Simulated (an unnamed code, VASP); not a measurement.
## Two plane-wave programs on ZnO

```
Zn O
1.0
     3.18737    0.00000    0.00000
    -1.59369    2.76034    0.00000
     0.00000    0.00000    5.15279
Zn O
2 2
Cartesian
  0.0000 1.8402 0.0118
  1.5937 0.9201 2.5882
  0.0000 1.8402 1.9618
  1.5937 0.9201 4.5381
```

Alike in both runs: functional LDA; k mesh 9 × 9 × 6; occupations gaussian, width 0.02 eV; no spin polarisation.

The unnamed code relaxed the structure, and its values are those at the end. VASP's run is a single point on that final structure, the one shown.

|  | VASP | unnamed code |
| --- | --- | --- |
| version | VASP 6.6.1 | unnamed code |
| potentials or method | VASP PAW LDA potentials, release 64 (Zn, O), cutoff 520 eV | scalar-relativistic, plane waves, PAW |
| valence electrons in the cell | 36 | 36 |

The unnamed code gave:

* gap on the k mesh at the Fermi level (eV): 0.79
* least direct gap on the mesh (eV): 0.79
* pressure (GPa): 0.0

**Question.** What did VASP give for the same quantities?

**Answer.** gap on the k mesh at the Fermi level (eV): 0.81; least direct gap on the mesh (eV): 0.81; pressure (GPa): 1.1.

LDA's correlation is that of Perdew and Zunger in VASP and of Perdew and Wang (1992) in the unnamed code.

Cost of the runs:

- unnamed code: 7.2 s of wall time on 2 threads of an AMD EPYC 9R45 (Zen 5), started by `dft run input.yaml --threads 2 --pin off --max-ram 5120MiB --backend cpu --events-out ev --progress --plain --runs-dir out`.

Each time is that of a single run on a host shared with other jobs, which can slow it. The unnamed code's time covers its whole relaxation, of 9 steps. The unnamed code was a development build.
